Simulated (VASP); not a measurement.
# PtS2 (P-3m1) in VASP: single point with LDA

Aim: the single point of PtS2 with LDA.

Everything below comes from runs of VASP 6.6.1. Logs are shortened: lines on timing, memory, paths and dates and some standing lists are left out, and cuts for length are marked.

## Step 1: The cell of the first run

It takes space group P-3m1 (No. 164, trigonal). The conventional cell has a = 3.543 Å, b = 3.543 Å, c = 5.039 Å, α = 90.00°, β = 90.00°, γ = 120.00°. Pt (site symmetry -3m) has 6 S at 2.34 Å within 3.1 Å. Within 3.1 Å of S (site symmetry 3m) lie 3 Pt at 2.34 Å and 3 S at 3.07 Å.

## Step 2: Single point, LDA

INCAR

```
PREC = Accurate
ENCUT = 500
EDIFF = 1E-6
ISMEAR = 0
SIGMA = 0.01
LREAL = F
LASPH = T
NELM = 120
ALGO = Normal
ISIF = 2
LWAVE = F
LCHARG = F
GGA = CA
NBANDS = 18
GGA_COMPAT = F
```

KPOINTS

```
regular mesh
0
Gamma
  6 6 4
```

POSCAR

```
PtS2
1.0
    3.5432000000      0.0000000000      0.0000000000
   -1.7716000000      3.0685012107      0.0000000000
    0.0000000000      0.0000000000      5.0388000000
Pt S
1 2
Direct
    0.0000000000      0.0000000000      0.0000000000
    0.3333333333      0.6666666667      0.2270000000
    0.6666666667      0.3333333333      0.7730000000
```

Potentials or basis: VASP PAW LDA potentials, release 64 (Pt, S).

Run with:

```sh
$ cat potpaw_LDA.64/Pt/POTCAR potpaw_LDA.64/S/POTCAR > POTCAR
$ mpirun -np 1 vasp_std > vasp.out
```

OUTCAR:

```text
PREC = Accurate
   ENCUT = 500
   EDIFF = 1E-6
   ISMEAR = 0
   LREAL = F
   LASPH = T
   NELM = 120
   ISIF = 2
   GGA = CA

 ion  position               nearest neighbor table
   1  0.000  0.000  0.000-   2 2.34   3 2.34   3 2.34   2 2.34   3 2.34   2 2.34
   2  0.333  0.667  0.227-   1 2.34   1 2.34   1 2.34
   3  0.667  0.333  0.773-   1 2.34   1 2.34   1 2.34

  LATTYP: Found a hexagonal cell.
 ALAT       =     3.5432000000
 C/A-ratio  =     1.4221043125

  Lattice vectors:

 A1 = (   3.5432000000,   0.0000000000,   0.0000000000)
 A2 = (  -1.7716000000,   3.0685012107,   0.0000000000)
 A3 = (   0.0000000000,   0.0000000000,   5.0388000000)

Analysis of symmetry for initial positions (statically):
=====================================================================
 Subroutine PRICEL returns:
 Original cell was already a primitive cell.

 Routine SETGRP: Setting up the symmetry group for a
 hexagonal supercell.

 Subroutine GETGRP returns: Found 12 space group operations
 (whereof 12 operations were pure point group operations)
 out of a pool of 24 trial point group operations.

The static configuration has the point symmetry D_3d.

Analysis of symmetry for dynamics (positions and initial velocities):
=====================================================================
 Subroutine PRICEL returns:
 Original cell was already a primitive cell.

 Routine SETGRP: Setting up the symmetry group for a
 hexagonal supercell.

 Subroutine GETGRP returns: Found 12 space group operations
 (whereof 12 operations were pure point group operations)
 out of a pool of 24 trial point group operations.

The dynamic configuration has the point symmetry D_3d.

 Subroutine INISYM returns: Found 12 space group operations
 (whereof 12 operations are pure point group operations),
 and found     1 'primitive' translations

----------------------------------------------------------------------------------------

                                     Primitive cell

  volume of cell :      54.7834

  direct lattice vectors                    reciprocal lattice vectors
     3.543200000  0.000000000  0.000000000     0.282230752  0.162946001  0.000000000
    -1.771600000  3.068501211  0.000000000     0.000000000  0.325892001  0.000000000
     0.000000000  0.000000000  5.038800000     0.000000000  0.000000000  0.198459951

  length of vectors
     3.543200000  3.543200000  5.038800000     0.325892001  0.325892001  0.198459951

  position of ions in fractional coordinates (direct lattice)
     0.000000000  0.000000000  0.000000000
     0.333333333  0.666666667  0.227000000
     0.666666667  0.333333333  0.773000000

  ion indices of the primitive-cell ions
   primitive index   ion index
                 1           1
                 2           2
                 3           3

----------------------------------------------------------------------------------------

 KPOINTS: regular mesh

Automatic generation of k-mesh.
 Grid dimensions read from file:
 generate k-points for:    6    6    4

 Generating k-lattice:

  Cartesian coordinates                     Fractional coordinates (reciprocal lattice)
     0.047038459  0.027157667  0.000000000     0.166666667 -0.000000000  0.000000000
     0.000000000  0.054315334  0.000000000     0.000000000  0.166666667  0.000000000
     0.000000000  0.000000000  0.049614988     0.000000000  0.000000000  0.250000000

  Length of vectors
     0.054315334  0.054315334  0.049614988

  Shift w.r.t. Gamma in fractional coordinates (k-lattice)
     0.000000000  0.000000000  0.000000000

 Subroutine IBZKPT returns following result:
 ===========================================

 Found     24 irreducible k-points:

 Following reciprocal coordinates:
            Coordinates               Weight
  0.000000  0.000000  0.000000      1.000000
  0.166667 -0.000000  0.000000      6.000000
  0.333333 -0.000000  0.000000      6.000000
  0.500000 -0.000000  0.000000      3.000000
  0.166667  0.166667  0.000000      6.000000
  0.333333  0.166667  0.000000     12.000000
[... 16 lines left out ...]
  0.333333  0.166667  0.500000     12.000000
  0.333333  0.333333  0.500000      2.000000
   k-points           NKPTS =     24   k-points in BZ     NKDIM =     24   number of bands    NBANDS=     18
   number of dos      NEDOS =    301   number of ions     NIONS =      3
   total plane-waves  NPLWV =  31360
   dimension x,y,z NGX =    28 NGY =   28 NGZ =   40
   dimension x,y,z NGXF=    56 NGYF=   56 NGZF=   80
   ions per type =               1   2
   NGX,Y,Z   is equivalent  to a cutoff of  13.14, 13.14, 13.20 a.u.
   NGXF,Y,Z  is equivalent  to a cutoff of  26.28, 26.28, 26.39 a.u.
 SYSTEM =  unknown system
   PREC   = accura    normal or accurate (medium, high low for compatibility)
   ISTART =      0    job   : 0-new  1-cont  2-samecut
   ICHARG =      2    charge: 1-file 2-atom 10-const
   ISPIN  =      1    spin polarized calculation?
   LNONCOLLINEAR =      F non collinear calculations
   LSORBIT =      F    spin-orbit coupling
   LASPH  =      T    aspherical Exc in radial PAW
   ENCUT  =  500.0 eV  36.75 Ry    6.06 a.u.   6.46  6.46  9.19*2*pi/ulx,y,z
   NELM   =    120;   NELMIN=  2; NELMDL= -5     # of ELM steps
   EDIFF  = 0.1E-05   stopping-criterion for ELM
   LREAL  =      F    real-space projection
   EDIFFG = 0.1E-04   stopping-criterion for IOM
   NSW    =      0    number of steps for IOM
   IBRION =     -1    ionic relax: 0-MD 1-quasi-New 2-CG
   NFREE  =      0    steps in history (QN), initial steepest desc. (CG)
   ISIF   =      2    stress and relaxation
   ISYM   =      2    0-nonsym 1-usesym 2-fastsym
   POTIM  = 0.5000    time-step for ionic-motion
   TEBEG  =    0.0;   TEEND  =   0.0 temperature during run
   PSTRESS=    0.0 pullay stress
   NELECT =      22.0000    total number of electrons
   NUPDOWN=      -1.0000    fix difference up-down
   EMIN   =  10.00;   EMAX   =-10.00  energy-range for DOS
   EFERMI =   0.00;   METHOD = LEGACY
   ISMEAR =     0;   SIGMA  =   0.01  broadening in eV -4-tet -1-fermi 0-gaus
   EFERMI_NEDOS =   21; number of points for ismear=-14 and -15
   IALGO  =     38    algorithm
   IMIX   =      4    mixing-type and parameters
     AMIX     =   0.40;   BMIX     =  1.00
     AMIX_MAG =   1.60;   BMIX_MAG =  1.00
  volume/ion in A,a.u.               =      18.26       123.23
  Fermi-wavevector in a.u.,A,eV,Ry     =   1.207812  2.282434 19.848315  1.458810
  Thomas-Fermi vector in A             =   2.343439
   LORBIT       =      0    0 simple, 1 ext, 2 COOP (PROOUT), +10 PAW based schemes
   GGA     = CA    functional components
   LHFCALC =     F    Hartree Fock is set to
   AEXX    =    0.0000 exact exchange contribution
   IVDW    =     0    specifies the selected vdW correction
   LEPSILON=     F    determine dielectric tensor
   LRPA    =     F    only Hartree local field effects (RPA)
 non-spin polarized calculation
 Gauss-broadening in eV      SIGMA  =   0.01
  energy-cutoff  :      500.00
  volume of cell :       54.78
 maximum number of plane-waves:      1411
 NGX is ok and might be reduce to    28

 number of electron      22.0000001 magnetization

 Free energy of the ion-electron system (eV)
  ---------------------------------------------------
  ext. energy  EPLUGINS =         0.00000000
  ---------------------------------------------------
  free energy    TOTEN  =       -18.12029147 eV

  energy without entropy =      -18.12029147  energy(sigma->0) =      -18.12029147

 E-fermi :   6.6530     XC(G=0): -10.9013

 val. band max:        6.5985105395   @ k =   0.0000   0.1667   0.2500
 cond. band min:       7.4589243494   @ k =   0.0000   0.3333   0.2500
 fundamental gap:      0.8604138099
 Fermi energy:         6.6529945130

 k-point     1 :       0.0000    0.0000    0.0000
  band No.  band energies     occupation
      1      -8.9261      2.00000
      2      -5.6319      2.00000
      3      -0.4879      2.00000
      4      -0.4879      2.00000
      5      -0.3543      2.00000
      6       2.5896      2.00000
[... 10 lines left out ...]
     17      14.4427      0.00000
     18      18.5099      0.00000

 k-point     2 :       0.1667   -0.0000    0.0000
  band No.  band energies     occupation
      1      -8.5569      2.00000
      2      -5.8610      2.00000
      3      -0.2465      2.00000
      4      -0.2086      2.00000
      5       0.0319      2.00000
      6       2.0249      2.00000
[... 10 lines left out ...]
     17      15.5109      0.00000
     18      16.5720      0.00000

 k-point     3 :       0.3333   -0.0000    0.0000
  band No.  band energies     occupation
      1      -7.6304      2.00000
      2      -6.2910      2.00000
      3      -0.2060      2.00000
      4       0.2127      2.00000
      5       1.0156      2.00000
      6       1.1467      2.00000
[... 10 lines left out ...]
     17      15.3701      0.00000
     18      15.9465      0.00000

 k-point     4 :       0.5000   -0.0000    0.0000
  band No.  band energies     occupation
      1      -6.8917      2.00000
      2      -6.6172      2.00000
      3      -1.0054      2.00000
      4       0.3692      2.00000
      5       1.3203      2.00000
      6       2.2107      2.00000
[... 375 lines left out ...]
      4      -0.0188      2.00000
      5       0.9761      2.00000
      6       1.6975      2.00000
[... 10 lines left out ...]
     17      15.8049      0.00000
     18      15.8458      0.00000

 k-point    23 :       0.3333    0.1667    0.5000
  band No.  band energies     occupation
      1      -6.8960      2.00000
      2      -6.5599      2.00000
      3      -0.7197      2.00000
      4       0.0711      2.00000
      5       0.9767      2.00000
      6       1.8963      2.00000
[... 10 lines left out ...]
     17      15.6799      0.00000
     18      16.9966      0.00000

 k-point    24 :       0.3333    0.3333    0.5000
  band No.  band energies     occupation
      1      -6.5937      2.00000
      2      -6.5937      2.00000
      3      -0.0076      2.00000
      4      -0.0076      2.00000
      5       0.0578      2.00000
      6       2.1811      2.00000
[... 10 lines left out ...]
     17      14.6070      0.00000
     18      17.0891      0.00000

------------------------ aborting loop because EDIFF is reached ----------------------------------------

  FORCE on cell =-STRESS in cart. coord.  units (eV):
  Direction    XX          YY          ZZ          XY          YZ          ZX
  --------------------------------------------------------------------------------------
  -------------------------------------------------------------------------------------
  Total        1.2491652      1.2491652      1.1622773     -0.0000000      0.0000000      0.0000000
  in kB       36.5326668     36.5326668     33.9915724     -0.0000000      0.0000000      0.0000000
  external PRESSURE =      35.6856354 kB  Pullay stress =       0.0000000 kB

 VOLUME and BASIS-vectors are now :
 -----------------------------------------------------------------------------
  energy-cutoff  :      500.00
  volume of cell :       54.78
      direct lattice vectors                 reciprocal lattice vectors
     3.543200000  0.000000000  0.000000000     0.282230752  0.162946001  0.000000000
    -1.771600000  3.068501211  0.000000000     0.000000000  0.325892001  0.000000000
     0.000000000  0.000000000  5.038800000     0.000000000  0.000000000  0.198459951

 POSITION                                       TOTAL-FORCE (eV/Angst)
 -----------------------------------------------------------------------------------
      0.00000      0.00000      0.00000        -0.000000      0.000000      0.000000
     -0.00000      2.04567      1.14381         0.000000      0.000000      0.808328
      1.77160      1.02283      3.89499        -0.000000      0.000000     -0.808328
 -----------------------------------------------------------------------------------
    total drift:                                0.000000     -0.000000      0.000000

  FREE ENERGIE OF THE ION-ELECTRON SYSTEM (eV)
  ---------------------------------------------------
  free  energy   TOTEN  =       -18.1202914670 eV

  energy  without entropy=      -18.1202914670  energy(sigma->0) =      -18.12029147
```

Wall time 21 s (1 thread of Intel Xeon 8481C, shared host); peak memory 0.17 GiB.

What came out:

```yaml
Free_energy: -18.1203 eV
Pressure: 3.6 GPa
Largest_force: 0.808 eV/Å
Band_gap_on_the_k_mesh: 0.86 eV (least direct gap 1.38 eV)
```

Forces in eV/Å, atoms in the order of the input:
```
Pt   0.000  0.000  0.000
S    0.000  0.000  0.808
S    0.000  0.000 -0.808
```

Stress tensor (GPa, compression positive):
```
3.65 0.00 0.00
0.00 3.65 0.00
0.00 0.00 3.40
```

Levels at points of the mesh, in eV from the valence-band top:
```tsv
k point	band 9	band 10	band 11	band 12	band 13	band 14
(0.00, 0.00, 0.00)	-1.13	-1.13	-0.12	2.43	2.43	4.65
(0.50, 0.00, 0.00)	-3.25	-3.03	-2.36	1.71	2.82	5.43
(0.00, 0.00, 0.50)	-1.31	-1.31	-0.89	2.91	2.91	5.35
(0.50, 0.00, 0.50)	-3.09	-2.74	-1.35	2.05	2.31	5.29
```

Caveat: the cell stands under pressure; spin-orbit coupling is left out, which moves the levels of the heavy elements. A k mesh can miss the band edges.
